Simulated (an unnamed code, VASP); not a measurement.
# CsTlAs: VASP beside the unnamed code

The input INCAR:

```
PREC = Accurate
ENCUT = 600
EDIFF = 1E-7
ISMEAR = 0
SIGMA = 0.1
LREAL = False
LASPH = True
NELM = 60
ALGO = Normal
ISIF = 3
LWAVE = False
LCHARG = False
GGA = PE
IBRION = 2
NSW = 90
EDIFFG = -0.04
```

Contents of KPOINTS:

```
Automatic mesh
0
Gamma
  4 4 2
```

POSCAR

```
CsTlAs
1.0
    4.6401695247      0.0000000000      0.0000000000
    0.0000000000      4.6401695247      0.0000000000
    0.0000000000      0.0000000000      8.0054927314
Cs Tl As
2 2 2
Direct
    0.5000000000      0.0000000000      0.2305000000
    0.0000000000      0.5000000000      0.7695000000
    0.5000000000      0.0000000000      0.6480000000
    0.0000000000      0.5000000000      0.3520000000
    0.0000000000      0.0000000000      0.0000000000
    0.5000000000      0.5000000000      0.0000000000
```

Input for the unnamed code:

```yaml
crystal:
  lattice:
    - [4.6401695247, 0.0, 0.0]
    - [0.0, 4.6401695247, 0.0]
    - [0.0, 0.0, 8.0054927314]
  atoms:
    - { symbol: Cs, position: [0.5, 0.0, 0.2305] }
    - { symbol: Cs, position: [0.0, 0.5, 0.7695] }
    - { symbol: Tl, position: [0.5, 0.0, 0.648] }
    - { symbol: Tl, position: [0.0, 0.5, 0.352] }
    - { symbol: As, position: [0.0, 0.0, 0.0] }
    - { symbol: As, position: [0.5, 0.5, 0.0] }
basis:
  ecutwfc: 420
kpoints:
  mp_grid: { grid: [4, 4, 2] }
hamiltonian:
  xc: pbe
scf:
  occupations: { method: gaussian, width: 0.1 }
  lower_state_search: "off"
output:
  forces: true
  stress: true
  eigenvalues: true
relax:
  adjacent_minimum: "off"
  f_tol: 0.04
  max_steps: 70
  cell: { stress_tol: 0.4 }
```

Alike in both runs: task relaxation of cell and atoms; functional PBE; k mesh 4 × 4 × 2; occupations gaussian, width 0.1 eV; no spin polarisation.

```csv
,VASP,unnamed code
version,VASP 6.6.1,unnamed code
potentials or method,"VASP PAW PBE potentials, release 64 (Cs_sv, Tl_d, As), cutoff 600 eV","scalar-relativistic, plane waves, PAW"
valence electrons in the cell,54,74
```

The unnamed code gave:

- gap on the k mesh at the Fermi level, each at its own relaxed structure (eV): none
- relaxed volume (Å³/atom): 38.03
- relaxed length of the cell vector where the two differ most in proportion (Å): 8.855

**Question.** What did VASP give for the same quantities?

**Answer.** gap on the k mesh at the Fermi level, each at its own relaxed structure (eV): none; relaxed volume (Å³/atom): 39.06; relaxed length of the cell vector where the two differ most in proportion (Å): 8.982.

A gap of «none» marks a metal or a gap that the smearing closes. VASP's potentials hold 54 valence electrons a cell and the unnamed code's 74, so a difference there can come from the potentials and not from the codes.

The k mesh is coarse, so the values compare programs but aren't converged. Neither program's run includes spin-orbit coupling. Noted on VASP's run: the volume moved by over 15 %.

How long it took:

|  | VASP | unnamed code |
| --- | --- | --- |
| wall time | not given | 84 s |
| run on | 1 core | 1 thread |
| processor | Intel Xeon Platinum 8259CL (Skylake/Cascade Lake) | Arm Neoverse V2 |
| launch command | `mpirun -np 1 vasp_std > vasp.out` | `dft run input.yaml --threads 1 --pin off --max-ram 2560MiB --backend cpu --events-out ev --progress --plain --runs-dir out` |

Each time is that of a single run on a shared host, so it is rough. The unnamed code's time covers its whole relaxation, of 13 steps. The unnamed code was a development build. These times show the scale of the cost.
